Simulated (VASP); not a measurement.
# Re (P6_3/mmc) in VASP: further runs

Re is run at these levels: PBE; tasks: single point.

Program: VASP 6.6.1. These are calculated values, not measurements. Logs are shortened: lines on timing, memory, paths and dates and some standing lists are left out, and cuts for length are marked.

## Step 1: The cell of the first run

The structure is hexagonal, space group P6_3/mmc (No. 194). The conventional cell has a = 2.867 Å, b = 2.867 Å, c = 3.946 Å, α = 90.00°, β = 90.00°, γ = 120.00°. Within 3.4 Å of Re (site symmetry -6m2) lie 12 Re at 2.58 to 2.87 Å.

## Step 2: Single point, PBE

INCAR reads:

```
PREC     = Accurate       # precision mode
ENCUT    = 520            # plane-wave cutoff, eV
EDIFF    = 1E-7           # SCF threshold, eV
ISMEAR   = 0              # smearing method
SIGMA    = 0.15           # smearing width, eV
LREAL    = F              # projectors in reciprocal space
LASPH    = T              # aspherical terms in the spheres
NELM     = 60             # most SCF steps
ALGO     = Normal         # electronic algorithm
ISIF     = 2              # what is computed and relaxed
LWAVE    = F              # write WAVECAR
LCHARG   = F              # write CHGCAR
GGA      = PE             # functional
NBANDS   = 14             # bands
```

KPOINTS reads:

```
regular mesh
0
Gamma
  18 18 10
```

POSCAR reads:

```
Re
1.0
    2.8673000000      0.0000000000      0.0000000000
   -1.4336500000      2.4831546403      0.0000000000
    0.0000000000      0.0000000000      3.9461000000
Re
2
Direct
    0.3333333333      0.6666666667      0.2500000000
    0.6666666667      0.3333333333      0.7500000000
```

Potentials or basis: VASP PAW PBE potentials, release 64 (Re).

Launch:

```console
> cat potpaw_PBE.64/Re/POTCAR > POTCAR
> mpirun -np 1 vasp_std > vasp.out
```

OUTCAR:

```text
PREC = Accurate
   ENCUT = 520
   EDIFF = 1E-7
   ISMEAR = 0
   LREAL = F
   LASPH = T
   NELM = 60
   ISIF = 2
   GGA = PE

 ion  position               nearest neighbor table
   1  0.333  0.667  0.250-   2 2.58   2 2.58   2 2.58   2 2.58   2 2.58   2 2.58
   2  0.667  0.333  0.750-   1 2.58   1 2.58   1 2.58   1 2.58   1 2.58   1 2.58

  LATTYP: Found a hexagonal cell.
 ALAT       =     2.8673000000
 C/A-ratio  =     1.3762424581

  Lattice vectors:

 A1 = (   2.8673000000,   0.0000000000,   0.0000000000)
 A2 = (  -1.4336500000,   2.4831546403,   0.0000000000)
 A3 = (   0.0000000000,   0.0000000000,   3.9461000000)

Analysis of symmetry for initial positions (statically):
=====================================================================
 Subroutine PRICEL returns:
 Original cell was already a primitive cell.

 Routine SETGRP: Setting up the symmetry group for a
 hexagonal supercell.

 Subroutine GETGRP returns: Found 24 space group operations
 (whereof 12 operations were pure point group operations)
 out of a pool of 24 trial point group operations.

The static configuration has the point symmetry D_3d.
 The point group associated with its full space group is D_6h.

Analysis of symmetry for dynamics (positions and initial velocities):
=====================================================================
 Subroutine PRICEL returns:
 Original cell was already a primitive cell.

 Routine SETGRP: Setting up the symmetry group for a
 hexagonal supercell.

 Subroutine GETGRP returns: Found 24 space group operations
 (whereof 12 operations were pure point group operations)
 out of a pool of 24 trial point group operations.

The dynamic configuration has the point symmetry D_3d.
 The point group associated with its full space group is D_6h.

 Subroutine INISYM returns: Found 24 space group operations
 (whereof 12 operations are pure point group operations),
 and found     1 'primitive' translations

----------------------------------------------------------------------------------------

                                     Primitive cell

  volume of cell :      28.0960

  direct lattice vectors                    reciprocal lattice vectors
     2.867300000  0.000000000  0.000000000     0.348760158  0.201356771  0.000000000
    -1.433650000  2.483154640  0.000000000     0.000000000  0.402713542  0.000000000
     0.000000000  0.000000000  3.946100000     0.000000000  0.000000000  0.253414764

  length of vectors
     2.867300000  2.867300000  3.946100000     0.402713542  0.402713542  0.253414764

  position of ions in fractional coordinates (direct lattice)
     0.333333333  0.666666667  0.250000000
     0.666666667  0.333333333  0.750000000

  ion indices of the primitive-cell ions
   primitive index   ion index
                 1           1
                 2           2

----------------------------------------------------------------------------------------

 KPOINTS: regular mesh

Automatic generation of k-mesh.
 Grid dimensions read from file:
 generate k-points for:   18   18   10

 Generating k-lattice:

  Cartesian coordinates                     Fractional coordinates (reciprocal lattice)
     0.019375564  0.011186487  0.000000000     0.055555556  0.000000000  0.000000000
     0.000000000  0.022372975  0.000000000     0.000000000  0.055555556  0.000000000
     0.000000000  0.000000000  0.025341476     0.000000000  0.000000000  0.100000000

  Length of vectors
     0.022372975  0.022372975  0.025341476

  Shift w.r.t. Gamma in fractional coordinates (k-lattice)
     0.000000000  0.000000000  0.000000000

 Subroutine IBZKPT returns following result:
 ===========================================

 Found    222 irreducible k-points:

 Following reciprocal coordinates:
            Coordinates               Weight
  0.000000  0.000000  0.000000      1.000000
  0.055556  0.000000  0.000000      6.000000
  0.111111  0.000000  0.000000      6.000000
  0.166667  0.000000  0.000000      6.000000
  0.222222  0.000000  0.000000      6.000000
  0.277778  0.000000  0.000000      6.000000
[... 16 lines left out ...]
  0.333333  0.111111  0.000000     12.000000
  0.388889  0.111111  0.000000     12.000000
 [... further k-points ...]
   k-points           NKPTS =    222   k-points in BZ     NKDIM =    222   number of bands    NBANDS=     14
   number of dos      NEDOS =    301   number of ions     NIONS =      2
   total plane-waves  NPLWV =  17280
   dimension x,y,z NGX =    24 NGY =   24 NGZ =   30
   dimension x,y,z NGXF=    48 NGYF=   48 NGZF=   60
   ions per type =               2
   NGX,Y,Z   is equivalent  to a cutoff of  13.92, 13.92, 12.64 a.u.
   NGXF,Y,Z  is equivalent  to a cutoff of  27.83, 27.83, 25.28 a.u.
 SYSTEM =  unknown system
   PREC   = accura    normal or accurate (medium, high low for compatibility)
   ISTART =      0    job   : 0-new  1-cont  2-samecut
   ICHARG =      2    charge: 1-file 2-atom 10-const
   ISPIN  =      1    spin polarized calculation?
   LNONCOLLINEAR =      F non collinear calculations
   LSORBIT =      F    spin-orbit coupling
   LASPH  =      T    aspherical Exc in radial PAW
   ENCUT  =  520.0 eV  38.22 Ry    6.18 a.u.   5.33  5.33  7.34*2*pi/ulx,y,z
   NELM   =     60;   NELMIN=  2; NELMDL= -5     # of ELM steps
   EDIFF  = 0.1E-06   stopping-criterion for ELM
   LREAL  =      F    real-space projection
   EDIFFG = 0.1E-05   stopping-criterion for IOM
   NSW    =      0    number of steps for IOM
   IBRION =     -1    ionic relax: 0-MD 1-quasi-New 2-CG
   NFREE  =      0    steps in history (QN), initial steepest desc. (CG)
   ISIF   =      2    stress and relaxation
   ISYM   =      2    0-nonsym 1-usesym 2-fastsym
   POTIM  = 0.5000    time-step for ionic-motion
   TEBEG  =    0.0;   TEEND  =   0.0 temperature during run
   PSTRESS=    0.0 pullay stress
   NELECT =      14.0000    total number of electrons
   NUPDOWN=      -1.0000    fix difference up-down
   EMIN   =  10.00;   EMAX   =-10.00  energy-range for DOS
   EFERMI =   0.00;   METHOD = LEGACY
   ISMEAR =     0;   SIGMA  =   0.15  broadening in eV -4-tet -1-fermi 0-gaus
   EFERMI_NEDOS =   21; number of points for ismear=-14 and -15
   IALGO  =     38    algorithm
   IMIX   =      4    mixing-type and parameters
     AMIX     =   0.40;   BMIX     =  1.00
     AMIX_MAG =   1.60;   BMIX_MAG =  1.00
  volume/ion in A,a.u.               =      14.05        94.80
  Fermi-wavevector in a.u.,A,eV,Ry     =   1.297884  2.452645 22.919050  1.684503
  Thomas-Fermi vector in A             =   2.429248
   LORBIT       =      0    0 simple, 1 ext, 2 COOP (PROOUT), +10 PAW based schemes
   GGA     = PE    functional components
   LHFCALC =     F    Hartree Fock is set to
   AEXX    =    0.0000 exact exchange contribution
   IVDW    =     0    specifies the selected vdW correction
   LEPSILON=     F    determine dielectric tensor
   LRPA    =     F    only Hartree local field effects (RPA)
 non-spin polarized calculation
 Gauss-broadening in eV      SIGMA  =   0.15
  energy-cutoff  :      520.00
  volume of cell :       28.10
 maximum number of plane-waves:       782
 NGX is ok and might be reduce to    24

 number of electron      14.0000000 magnetization

 Free energy of the ion-electron system (eV)
  ---------------------------------------------------
  ext. energy  EPLUGINS =         0.00000000
  ---------------------------------------------------
  free energy    TOTEN  =       -24.06870912 eV

  energy without entropy =      -24.04254008  energy(sigma->0) =      -24.05562460

 E-fermi :   8.6437     XC(G=0): -13.9525

 val. band max:        8.6429652209   @ k =   0.1667   0.0000   0.0000
 cond. band min:       8.6449340277   @ k =   0.3333   0.2222   0.2000
 fundamental gap:      0.0019688068
 Fermi energy:         8.6437014215

 k-point     1 :       0.0000    0.0000    0.0000
  band No.  band energies     occupation
      1      -1.6808      2.00000
      2       1.5092      2.00000
      3       6.3794      2.00000
      4       6.3794      2.00000
      5       7.1962      2.00000
      6       7.1962      2.00000
      7       7.8262      2.00000
      8       7.8262      2.00000
      9       8.8180      0.10037
     10      11.3096      0.00000
     11      12.0220      0.00000
     12      12.0220      0.00000
     13      20.7116      0.00000
     14      22.1602      0.00000

 k-point     2 :       0.0556    0.0000    0.0000
  band No.  band energies     occupation
      1      -1.5615      2.00000
      2       1.5994      2.00000
      3       6.1728      2.00000
      4       6.4832      2.00000
      5       7.1000      2.00000
      6       7.1035      2.00000
      7       7.7654      2.00000
      8       7.9198      2.00000
      9       8.9970      0.00087
     10      10.3719      0.00000
     11      12.1241      0.00000
     12      13.1556      0.00000
     13      20.7899      0.00000
     14      22.3994      0.00000

 k-point     3 :       0.1111    0.0000    0.0000
  band No.  band energies     occupation
      1      -1.2125      2.00000
      2       1.8511      2.00000
      3       5.7041      2.00000
      4       6.7736      2.00000
      5       6.7915      2.00000
      6       6.8566      2.00000
      7       7.6123      2.00000
      8       8.1963      1.99998
      9       9.4103      0.00000
     10       9.4505      0.00000
     11      12.3966      0.00000
     12      14.7001      0.00000
     13      20.9645      0.00000
     14      23.0752      0.00000

 k-point     4 :       0.1667    0.0000    0.0000
  band No.  band energies     occupation
      1      -0.6622      2.00000
      2       2.1973      2.00000
      3       5.1983      2.00000
      4       6.1874      2.00000
      5       6.5225      2.00000
      6       7.2927      2.00000
      7       7.4477      2.00000
      8       8.6430      1.00554
      9       8.8911      0.01969
     10       9.9121      0.00000
     11      12.7656      0.00000
     12      16.3326      0.00000
     13      21.0868      0.00000
     14      23.9704      0.00000

 k-point     5 :       0.2222    0.0000    0.0000
  band No.  band energies     occupation
      1       0.0357      2.00000
      2       2.4978      2.00000
      3       4.8403      2.00000
      4       5.4576      2.00000
      5       6.1644      2.00000
      6       7.3867      2.00000
      7       7.9654      2.00000
      8       8.6178      1.19271
      9       9.2375      0.00000
     10      10.4538      0.00000
     11      13.1597      0.00000
[... 276 lines left out ...]
 k-point    22 :       0.2778    0.1111    0.0000
  band No.  band energies     occupation
      1       1.7787      2.00000
      2       2.7404      2.00000
      3       3.8477      2.00000
      4       4.5773      2.00000
      5       5.7518      2.00000
      6       7.8660      2.00000
      7       8.2619      1.99968
      8      10.2161      0.00000
      9      10.8583      0.00000
     10      11.8639      0.00000
     11      13.8686      0.00000
     12      19.0688      0.00000
     13      21.1097      0.00000
     14      21.3698      0.00000

 k-point    23 :       0.3333    0.1111    0.0000
  band No.  band energies     occupation
      1       2.2472      2.00000
      2       2.5498      2.00000
      3       3.4210      2.00000
      4       5.0198      2.00000
      5       5.5939      2.00000
      6       8.2023      1.99997
      7       8.4028      1.97684
      8      11.0247      0.00000
      9      11.5262      0.00000
     10      12.6341      0.00000
     11      14.0738      0.00000
     12      17.3805      0.00000
     13      19.8656      0.00000
     14      20.7309      0.00000

 k-point    24 :       0.3889    0.1111    0.0000
  band No.  band energies     occupation
      1       2.3269      2.00000
      2       2.5632      2.00000
      3       3.1576      2.00000
      4       5.4688      2.00000
      5       5.4956      2.00000
      6       8.1691      1.99999
      7       8.8785      0.02682
      8      11.5733      0.00000
      9      12.1320      0.00000
     10      13.4465      0.00000
     11      14.1996      0.00000
     12      15.8428      0.00000
     13      18.8523      0.00000
     14      20.4243      0.00000

 [... further k-points ...]

------------------------ aborting loop because EDIFF is reached ----------------------------------------

  FORCE on cell =-STRESS in cart. coord.  units (eV):
  Direction    XX          YY          ZZ          XY          YZ          ZX
  --------------------------------------------------------------------------------------
  -------------------------------------------------------------------------------------
  Total        2.5999974      2.5999974     13.2918265     -0.0000000      0.0000000      0.0000000
  in kB      148.2649558    148.2649558    757.9669305     -0.0000000      0.0000000      0.0000000
  external PRESSURE =     351.4989474 kB  Pullay stress =       0.0000000 kB

 VOLUME and BASIS-vectors are now :
 -----------------------------------------------------------------------------
  energy-cutoff  :      520.00
  volume of cell :       28.10
      direct lattice vectors                 reciprocal lattice vectors
     2.867300000  0.000000000  0.000000000     0.348760158  0.201356771  0.000000000
    -1.433650000  2.483154640  0.000000000     0.000000000  0.402713542  0.000000000
     0.000000000  0.000000000  3.946100000     0.000000000  0.000000000  0.253414764

 POSITION                                       TOTAL-FORCE (eV/Angst)
 -----------------------------------------------------------------------------------
     -0.00000      1.65544      0.98652         0.000000      0.000000      0.000000
      1.43365      0.82772      2.95958        -0.000000      0.000000      0.000000
 -----------------------------------------------------------------------------------
    total drift:                               -0.000000      0.000000     -0.000000

  FREE ENERGIE OF THE ION-ELECTRON SYSTEM (eV)
  ---------------------------------------------------
  free  energy   TOTEN  =       -24.0687091182 eV

  energy  without entropy=      -24.0425400788  energy(sigma->0) =      -24.05562460
```

It took 29 s on 1 thread of Intel Xeon 6975P-C (Granite Rapids), shared host; peak memory 0.2 GiB.

Results:

```yaml
Free_energy: -24.0687 eV
Pressure: 35.1 GPa
Band_gap_on_the_k_mesh: zero (bands 7 and 8 overlap by 3.19 eV)
```

Stress tensor (GPa, compression positive):
```
14.83  0.00  0.00
 0.00 14.83  0.00
 0.00  0.00 75.80
```

Caveat: the stress differs along the axes, from 15 to 76 GPa; spin-orbit coupling is left out, which moves the levels of the heavy elements.

## Step 3: Single point, PBE

This run uses another cell than the first one, of 14.22 Å³/atom.

INCAR reads:

```
PREC = Accurate
ENCUT = 520
EDIFF = 1E-6
ISMEAR = 0
SIGMA = 0.15
LREAL = False
LASPH = True
NELM = 100
ALGO = Normal
ISIF = 2
LWAVE = False
LCHARG = True
GGA = PE
LELF = True
LVHAR = True
NBANDS = 14
```

KPOINTS is that of step 2.

POSCAR reads:

```
Re
1.0
    2.8211000000      0.0000000000      0.0000000000
   -1.4105500000      2.4431442666      0.0000000000
    0.0000000000      0.0000000000      4.1255000000
Re
2
Direct
    0.3333333333      0.6666666667      0.2500000000
    0.6666666667      0.3333333333      0.7500000000
```

Potentials or basis: VASP PAW PBE potentials, release 64 (Re).

Launch:

```console
> cat potpaw_PBE.64/Re/POTCAR > POTCAR
> mpirun -np 1 vasp_std > vasp.out
```

It took 28 s on 1 thread of Intel Xeon 6975P-C (Granite Rapids), shared host; peak memory 0.2 GiB.

It converged, with:

```
Free energy            : -24.5040 eV
Pressure               : 24.3 GPa
Band gap on the k mesh : zero (bands 7 and 8 overlap by 3.41 eV)
```

Stress tensor (GPa, compression positive):
```
10.26  0.00  0.00
 0.00 10.26  0.00
 0.00  0.00 52.43
```

Levels at points of the mesh, in eV from the Fermi level:
```tsv
k point	band 4	band 5	band 6	band 7	band 8	band 9	band 10	band 11
(0.00, 0.00, 0.00)	-1.92	-0.75	-0.75	-0.71	-0.71	-0.41	1.92	3.48
(0.50, 0.00, 0.00)	-2.86	-2.16	-0.60	0.15	3.25	4.16	5.26	5.99
(0.00, 0.00, 0.50)	-2.36	-2.36	-2.36	-1.84	-1.84	2.86	2.86	2.86
(0.50, 0.00, 0.50)	-3.86	-0.06	-0.06	0.93	0.93	3.82	3.82	4.89
```

Caveat: the stress differs along the axes, from 10 to 52 GPa; spin-orbit coupling is left out, which moves the levels of the heavy elements.
